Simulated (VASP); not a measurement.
# Te2Pb (I-42d) in VASP: single point with PBE

Aim: the single point of Te2Pb with PBE.

Everything below comes from runs of VASP 6.6.1. Logs are shortened: lines on timing, memory, paths and dates and some standing lists are left out, and cuts for length are marked.

## (1) The cell of the first run

It takes space group I-42d (No. 122, tetragonal). The conventional cell has a = 6.722 Å, b = 6.722 Å, c = 10.794 Å, α = 90.00°, β = 90.00°, γ = 90.00°. Pb (site symmetry -4) has 4 Te at 2.67 Å within 3.5 Å. Te (site symmetry 2) has 2 Pb at 2.67 Å within 3.5 Å.

## (2) Single point, PBE

Contents of INCAR:

```
SYSTEM = Te2Pb
PREC = Accurate
ENCUT = 520
EDIFF = 1E-6
ISMEAR = 0
SIGMA = 0.1
LREAL = .False.
LASPH = .True.
NELM = 100
ALGO = Normal
ISIF = 2
LWAVE = .False.
LCHARG = .False.
GGA = PE
NBANDS = 35
```

Contents of KPOINTS:

```
regular mesh
0
Gamma
  4 4 4
  0 0 0
```

Contents of POSCAR:

```
Te2Pb
1.0
   -3.3610494687      3.3610494687      5.3971295748
    3.3610494687     -3.3610494687      5.3971295748
    3.3610494687      3.3610494687     -5.3971295748
Pb Te
2 4
Direct
    0.7500000000      0.2500000000      0.5000000000
    0.0000000000      0.0000000000      0.0000000000
    0.6400250774      0.6250000000      0.5150250774
    0.3750000000      0.8900250774      0.0150250774
    0.8750000000      0.3599749226      0.9849749226
    0.1099749226      0.1250000000      0.4849749226
```

Potentials or basis: VASP PAW PBE potentials, release 64 (Pb_d, Te).

On the command line:

```bash
$ cat potpaw_PBE.64/Pb_d/POTCAR potpaw_PBE.64/Te/POTCAR > POTCAR
$ mpirun -np 1 vasp_std > vasp.out
```

OUTCAR:

```text
SYSTEM = Te2Pb
   PREC = Accurate
   ENCUT = 520
   EDIFF = 1E-6
   ISMEAR = 0
   LREAL = .False.
   LASPH = .True.
   NELM = 100
   ISIF = 2
   GGA = PE

 ion  position               nearest neighbor table
   1  0.750  0.250  0.500-   4 2.67   5 2.67   6 2.67   3 2.67
   2  0.000  0.000  0.000-   3 2.67   5 2.67   6 2.67   4 2.67
   3  0.640  0.625  0.515-   2 2.67   1 2.67
   4  0.375  0.890  0.015-   1 2.67   2 2.67
   5  0.875  0.360  0.985-   1 2.67   2 2.67
   6  0.110  0.125  0.485-   1 2.67   2 2.67

  LATTYP: Found a body centered tetragonal cell.
 ALAT       =     6.7220989374
 C/A-ratio  =     1.6057870094

  Lattice vectors:

 A1 = (  -3.3610494687,   3.3610494687,   5.3971295748)
 A2 = (   3.3610494687,  -3.3610494687,   5.3971295748)
 A3 = (   3.3610494687,   3.3610494687,  -5.3971295748)

Analysis of symmetry for initial positions (statically):
=====================================================================
 Subroutine PRICEL returns:
 Original cell was already a primitive cell.

 Routine SETGRP: Setting up the symmetry group for a
 body centered tetragonal supercell.

 Subroutine GETGRP returns: Found  8 space group operations
 (whereof  4 operations were pure point group operations)
 out of a pool of 16 trial point group operations.

The static configuration has the point symmetry S_4 .
 The point group associated with its full space group is D_2d.

Analysis of symmetry for dynamics (positions and initial velocities):
=====================================================================
 Subroutine PRICEL returns:
 Original cell was already a primitive cell.

 Routine SETGRP: Setting up the symmetry group for a
 body centered tetragonal supercell.

 Subroutine GETGRP returns: Found  8 space group operations
 (whereof  4 operations were pure point group operations)
 out of a pool of 16 trial point group operations.

The dynamic configuration has the point symmetry S_4 .
 The point group associated with its full space group is D_2d.

 Subroutine INISYM returns: Found  8 space group operations
 (whereof  4 operations are pure point group operations),
 and found     1 'primitive' translations

----------------------------------------------------------------------------------------

                                     Primitive cell

  volume of cell :     243.8780

  direct lattice vectors                    reciprocal lattice vectors
    -3.361049469  3.361049469  5.397129575     0.000000000  0.148763059  0.092641837
     3.361049469 -3.361049469  5.397129575     0.148763059  0.000000000  0.092641837
     3.361049469  3.361049469 -5.397129575     0.148763059  0.148763059  0.000000000

  length of vectors
     7.191822767  7.191822767  7.191822767     0.175251128  0.175251128  0.210382735

  position of ions in fractional coordinates (direct lattice)
     0.750000000  0.250000000  0.500000000
     0.000000000  0.000000000  0.000000000
     0.640025077  0.625000000  0.515025077
     0.375000000  0.890025077  0.015025077
     0.875000000  0.359974923  0.984974923
     0.109974923  0.125000000  0.484974923

  ion indices of the primitive-cell ions
   primitive index   ion index
                 1           1
                 2           2
                 3           3
                 4           4
                 5           5
                 6           6

----------------------------------------------------------------------------------------

 KPOINTS: regular mesh

Automatic generation of k-mesh.
 Grid dimensions read from file:
 generate k-points for:    4    4    4

 Generating k-lattice:

  Cartesian coordinates                     Fractional coordinates (reciprocal lattice)
     0.000000000  0.037190765  0.023160459     0.250000000  0.000000000  0.000000000
     0.037190765  0.000000000  0.023160459     0.000000000  0.250000000  0.000000000
     0.037190765  0.037190765  0.000000000     0.000000000  0.000000000  0.250000000

  Length of vectors
     0.043812782  0.043812782  0.052595684

  Shift w.r.t. Gamma in fractional coordinates (k-lattice)
     0.000000000  0.000000000  0.000000000

 Subroutine IBZKPT returns following result:
 ===========================================

 Found     13 irreducible k-points:

 Following reciprocal coordinates:
            Coordinates               Weight
  0.000000  0.000000  0.000000      1.000000
  0.250000  0.000000  0.000000      8.000000
  0.500000  0.000000  0.000000      4.000000
  0.250000  0.250000  0.000000      8.000000
  0.500000  0.250000 -0.000000     16.000000
 -0.250000  0.250000  0.000000      4.000000
  0.500000  0.500000  0.000000      2.000000
  0.250000  0.250000  0.250000      2.000000
 -0.250000  0.250000  0.250000      4.000000
  0.500000  0.500000  0.250000      4.000000
 -0.250000  0.500000  0.250000      8.000000
 -0.250000 -0.250000  0.250000      2.000000
  0.500000  0.500000  0.500000      1.000000
   k-points           NKPTS =     13   k-points in BZ     NKDIM =     13   number of bands    NBANDS=     35
   number of dos      NEDOS =    301   number of ions     NIONS =      6
   total plane-waves  NPLWV = 157464
   dimension x,y,z NGX =    54 NGY =   54 NGZ =   54
   dimension x,y,z NGXF=   108 NGYF=  108 NGZF=  108
   ions per type =               2   4
   NGX,Y,Z   is equivalent  to a cutoff of  12.48, 12.48, 12.48 a.u.
   NGXF,Y,Z  is equivalent  to a cutoff of  24.97, 24.97, 24.97 a.u.
 SYSTEM =  Te2Pb
   PREC   = accura    normal or accurate (medium, high low for compatibility)
   ISTART =      0    job   : 0-new  1-cont  2-samecut
   ICHARG =      2    charge: 1-file 2-atom 10-const
   ISPIN  =      1    spin polarized calculation?
   LNONCOLLINEAR =      F non collinear calculations
   LSORBIT =      F    spin-orbit coupling
   LASPH  =      T    aspherical Exc in radial PAW
   ENCUT  =  520.0 eV  38.22 Ry    6.18 a.u.  13.37 13.37 13.37*2*pi/ulx,y,z
   NELM   =    100;   NELMIN=  2; NELMDL= -5     # of ELM steps
   EDIFF  = 0.1E-05   stopping-criterion for ELM
   LREAL  =      F    real-space projection
   EDIFFG = 0.1E-04   stopping-criterion for IOM
   NSW    =      0    number of steps for IOM
   IBRION =     -1    ionic relax: 0-MD 1-quasi-New 2-CG
   NFREE  =      0    steps in history (QN), initial steepest desc. (CG)
   ISIF   =      2    stress and relaxation
   ISYM   =      2    0-nonsym 1-usesym 2-fastsym
   POTIM  = 0.5000    time-step for ionic-motion
   TEBEG  =    0.0;   TEEND  =   0.0 temperature during run
   PSTRESS=    0.0 pullay stress
   NELECT =      52.0000    total number of electrons
   NUPDOWN=      -1.0000    fix difference up-down
   EMIN   =  10.00;   EMAX   =-10.00  energy-range for DOS
   EFERMI =   0.00;   METHOD = LEGACY
   ISMEAR =     0;   SIGMA  =   0.10  broadening in eV -4-tet -1-fermi 0-gaus
   EFERMI_NEDOS =   21; number of points for ismear=-14 and -15
   IALGO  =     38    algorithm
   IMIX   =      4    mixing-type and parameters
     AMIX     =   0.40;   BMIX     =  1.00
     AMIX_MAG =   1.60;   BMIX_MAG =  1.00
  volume/ion in A,a.u.               =      40.65       274.30
  Fermi-wavevector in a.u.,A,eV,Ry     =   0.978029  1.848207 13.014527  0.956541
  Thomas-Fermi vector in A             =   2.108773
   LORBIT       =      0    0 simple, 1 ext, 2 COOP (PROOUT), +10 PAW based schemes
   GGA     = PE    functional components
   LHFCALC =     F    Hartree Fock is set to
   AEXX    =    0.0000 exact exchange contribution
   IVDW    =     0    specifies the selected vdW correction
   LEPSILON=     F    determine dielectric tensor
   LRPA    =     F    only Hartree local field effects (RPA)
 non-spin polarized calculation
 Gauss-broadening in eV      SIGMA  =   0.10
  energy-cutoff  :      520.00
  volume of cell :      243.88
 maximum number of plane-waves:      6600
 NGX is ok and might be reduce to    54
   NGX = 27   NGY = 27   NGZ = 27

 number of electron      51.9999997 magnetization

 Free energy of the ion-electron system (eV)
  ---------------------------------------------------
  ext. energy  EPLUGINS =         0.00000000
  ---------------------------------------------------
  free energy    TOTEN  =       -17.58002748 eV

  energy without entropy =      -17.58002748  energy(sigma->0) =      -17.58002748

 E-fermi :   3.9970     XC(G=0):  -8.0893

 val. band max:        3.5717221736   @ k =   0.0000   0.0000   0.0000
 cond. band min:       4.4480974497   @ k =   0.5000   0.5000   0.5000
 fundamental gap:      0.8763752761
 Fermi energy:         3.9969644069

 k-point     1 :       0.0000    0.0000    0.0000
  band No.  band energies     occupation
      1     -13.8364      2.00000
      2     -13.7543      2.00000
      3     -13.7543      2.00000
      4     -13.7349      2.00000
      5     -13.6570      2.00000
      6     -13.6570      2.00000
[... 27 lines left out ...]
     34       9.4491      0.00000
     35       9.4492      0.00000

 k-point     2 :       0.2500    0.0000    0.0000
  band No.  band energies     occupation
      1     -13.8298      2.00000
      2     -13.7668      2.00000
      3     -13.7555      2.00000
      4     -13.7209      2.00000
      5     -13.6695      2.00000
      6     -13.6548      2.00000
[... 27 lines left out ...]
     34       9.0347      0.00000
     35       9.3425      0.00000

 k-point     3 :       0.5000    0.0000    0.0000
  band No.  band energies     occupation
      1     -13.8211      2.00000
      2     -13.7786      2.00000
      3     -13.7563      2.00000
      4     -13.6961      2.00000
      5     -13.6955      2.00000
      6     -13.6528      2.00000
[... 27 lines left out ...]
     34       8.3960      0.00000
     35       9.6468      0.00000

 k-point     4 :       0.2500    0.2500    0.0000
  band No.  band energies     occupation
      1     -13.8201      2.00000
      2     -13.7851      2.00000
      3     -13.7419      2.00000
      4     -13.7213      2.00000
      5     -13.6683      2.00000
      6     -13.6644      2.00000
[... 27 lines left out ...]
     34       8.8188      0.00000
     35       9.7456      0.00000

 k-point     5 :       0.5000    0.2500   -0.0000
  band No.  band energies     occupation
      1     -13.8183      2.00000
      2     -13.7927      2.00000
      3     -13.7359      2.00000
      4     -13.7008      2.00000
      5     -13.6914      2.00000
      6     -13.6658      2.00000
[... 27 lines left out ...]
     34       8.7032      0.00000
     35       9.5703      0.00000

 k-point     6 :      -0.2500    0.2500    0.0000
  band No.  band energies     occupation
      1     -13.8293      2.00000
      2     -13.7788      2.00000
      3     -13.7410      2.00000
      4     -13.7134      2.00000
      5     -13.6721      2.00000
      6     -13.6669      2.00000
[... 27 lines left out ...]
     34       9.0135      0.00000
     35       9.5097      0.00000

 k-point     7 :       0.5000    0.5000    0.0000
  band No.  band energies     occupation
      1     -13.8087      2.00000
      2     -13.8087      2.00000
      3     -13.7086      2.00000
      4     -13.7086      2.00000
      5     -13.6870      2.00000
      6     -13.6870      2.00000
[... 27 lines left out ...]
     34       8.6698      0.00000
     35       9.6429      0.00000

 k-point     8 :       0.2500    0.2500    0.2500
  band No.  band energies     occupation
      1     -13.8087      2.00000
      2     -13.8087      2.00000
      3     -13.7081      2.00000
      4     -13.7081      2.00000
      5     -13.6875      2.00000
      6     -13.6875      2.00000
[... 27 lines left out ...]
     34       7.9524      0.00000
     35       9.9607      0.00000

 k-point     9 :      -0.2500    0.2500    0.2500
  band No.  band energies     occupation
      1     -13.8218      2.00000
      2     -13.7766      2.00000
      3     -13.7571      2.00000
      4     -13.7023      2.00000
      5     -13.6902      2.00000
      6     -13.6525      2.00000
[... 27 lines left out ...]
     34       9.0696      0.00000
     35       9.2387      0.00000

 k-point    10 :       0.5000    0.5000    0.2500
  band No.  band energies     occupation
      1     -13.8007      2.00000
      2     -13.8007      2.00000
      3     -13.7366      2.00000
      4     -13.7366      2.00000
      5     -13.6632      2.00000
      6     -13.6632      2.00000
[... 27 lines left out ...]
     34       8.6635      0.00000
     35       9.3863      0.00000

 k-point    11 :      -0.2500    0.5000    0.2500
  band No.  band energies     occupation
      1     -13.8105      2.00000
      2     -13.7791      2.00000
      3     -13.7585      2.00000
      4     -13.7342      2.00000
      5     -13.6634      2.00000
      6     -13.6507      2.00000
[... 27 lines left out ...]
     34       8.9693      0.00000
     35       9.3351      0.00000

 k-point    12 :      -0.2500   -0.2500    0.2500
  band No.  band energies     occupation
      1     -13.8221      2.00000
      2     -13.7574      2.00000
      3     -13.7574      2.00000
      4     -13.7503      2.00000
      5     -13.6528      2.00000
      6     -13.6528      2.00000
[... 27 lines left out ...]
     34       9.1530      0.00000
     35       9.1530      0.00000

 k-point    13 :       0.5000    0.5000    0.5000
  band No.  band energies     occupation
      1     -13.7868      2.00000
      2     -13.7868      2.00000
      3     -13.7603      2.00000
      4     -13.7603      2.00000
      5     -13.6489      2.00000
      6     -13.6489      2.00000
[... 27 lines left out ...]
     34       9.0277      0.00000
     35       9.3973      0.00000

------------------------ aborting loop because EDIFF is reached ----------------------------------------

  FORCE on cell =-STRESS in cart. coord.  units (eV):
  Direction    XX          YY          ZZ          XY          YZ          ZX
  --------------------------------------------------------------------------------------
  -------------------------------------------------------------------------------------
  Total       14.9487832     14.9487832     10.2870503      0.0000000      0.0000000     -0.0000000
  in kB       98.2073018     98.2073018     67.5816514      0.0000000      0.0000000     -0.0000000
  external PRESSURE =      87.9987517 kB  Pullay stress =       0.0000000 kB

 VOLUME and BASIS-vectors are now :
 -----------------------------------------------------------------------------
  energy-cutoff  :      520.00
  volume of cell :      243.88
      direct lattice vectors                 reciprocal lattice vectors
    -3.361049469  3.361049469  5.397129575     0.000000000  0.148763059  0.092641837
     3.361049469 -3.361049469  5.397129575     0.148763059  0.000000000  0.092641837
     3.361049469  3.361049469 -5.397129575     0.148763059  0.148763059  0.000000000

 POSITION                                       TOTAL-FORCE (eV/Angst)
 -----------------------------------------------------------------------------------
     -0.00000      3.36105      2.69856         0.000000     -0.000000     -0.000000
      0.00000      0.00000      0.00000         0.000000      0.000000      0.000000
      1.68052      1.78152      4.04785         0.000000     -2.254870      0.000000
      1.78152     -1.68052      6.74641        -2.254870      0.000000      0.000000
      1.57952      5.04157      1.34928         2.254870      0.000000     -0.000000
      1.68052      1.57952     -1.34928         0.000000      2.254870     -0.000000
 -----------------------------------------------------------------------------------
    total drift:                                0.000001      0.000001      0.000001

  FREE ENERGIE OF THE ION-ELECTRON SYSTEM (eV)
  ---------------------------------------------------
  free  energy   TOTEN  =       -17.5800274822 eV

  energy  without entropy=      -17.5800274822  energy(sigma->0) =      -17.58002748
```

Wall time 2.1 min (1 thread of Intel Xeon Platinum 8488C (Sapphire Rapids), shared host); peak memory 0.42 GiB.

Results:

| Item | Value |
| --- | --- |
| Free energy | -17.5800 eV |
| Pressure | 8.8 GPa |
| Largest force | 2.255 eV/Å |
| Band gap on the k mesh | 0.88 eV, indirect (least direct gap 0.98 eV) |

Forces in eV/Å, atoms in the order of the input:
```
Pb   0.000  0.000  0.000
Pb   0.000  0.000  0.000
Te   0.000 -2.255  0.000
Te  -2.255  0.000  0.000
Te   2.255  0.000  0.000
Te   0.000  2.255  0.000
```

Levels at points of the mesh, in eV from the valence-band top:
```tsv
k point	band 22	band 23	band 24	band 25	band 26	band 27	band 28	band 29	band 30	band 31
(0.00, 0.00, 0.00)	-1.73	-1.63	-0.34	-0.34	0.00	0.98	1.66	2.31	3.79	3.79
(0.50, 0.00, 0.00)	-2.05	-1.09	-0.87	-0.69	-0.45	1.46	1.50	3.36	3.56	4.17
(0.50, 0.50, 0.00)	-1.88	-0.88	-0.88	-0.43	-0.43	1.14	1.14	3.25	3.25	3.89
(0.50, 0.50, 0.50)	-1.93	-1.73	-1.73	-0.61	-0.61	0.88	0.88	2.65	2.65	3.95
```

Caveat: spin-orbit coupling is left out, which moves the levels of the heavy elements; forces of over 1 eV/Å act on the atoms, so gaps and moduli don't describe the material at rest. A k mesh can miss the band edges.
